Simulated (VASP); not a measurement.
Runs of VASP 6.6.1 on SrZrO2. The structure is that of space group P4/mmm (No. 123), or close to it. The cells are those of the table. 

```tsv
task	cell	k mesh	smearing	gap on the mesh (eV)	pressure (GPa)
single point	a = 4.215, b = 4.215, c = 3.709 Å, 4 atoms	4 × 4 × 4	gaussian 0.15 eV	none	0.4
relaxation of cell and atoms	relaxed from a = 4.227, b = 4.227, c = 3.638 Å, 4 atoms	8 × 8 × 10	gaussian 0.1 eV	none	0.0
single point	a = 4.215, b = 4.215, c = 3.709 Å, 4 atoms	4 × 4 × 6	gaussian 0.1 eV	none	(a)
relaxation of shape and atoms at fixed volume	relaxed from a = 4.278, b = 4.278, c = 3.778 Å, 4 atoms	8 × 8 × 10	gaussian 0.1 eV	none	-3.9
```

Alike in all rows: level PBE; potentials or basis VASP PAW PBE potentials, release 64 (Sr_sv, Zr_sv, O); no spin polarisation.

Question: Estimate the missing entries.

Answer: (a) -0.2.

Caveats: some runs use coarse meshes.

A k mesh can miss the band edges, and the runs leave out spin-orbit coupling on Sr, Zr.

A gap of «none» marks levels without a gap at the run's occupations.

Wall-clock times with 4 atoms in the input: PBE single point (2 runs), 28 to 59 s each; PBE cell relaxation (2 runs), 6.6 to 10 min each. They ran on one MPI rank of various Intel Xeon processors. Launch command: `mpirun -np 1 vasp_std > vasp.out`. This isn't a like-for-like benchmark. The hosts were shared, so the times are rough.
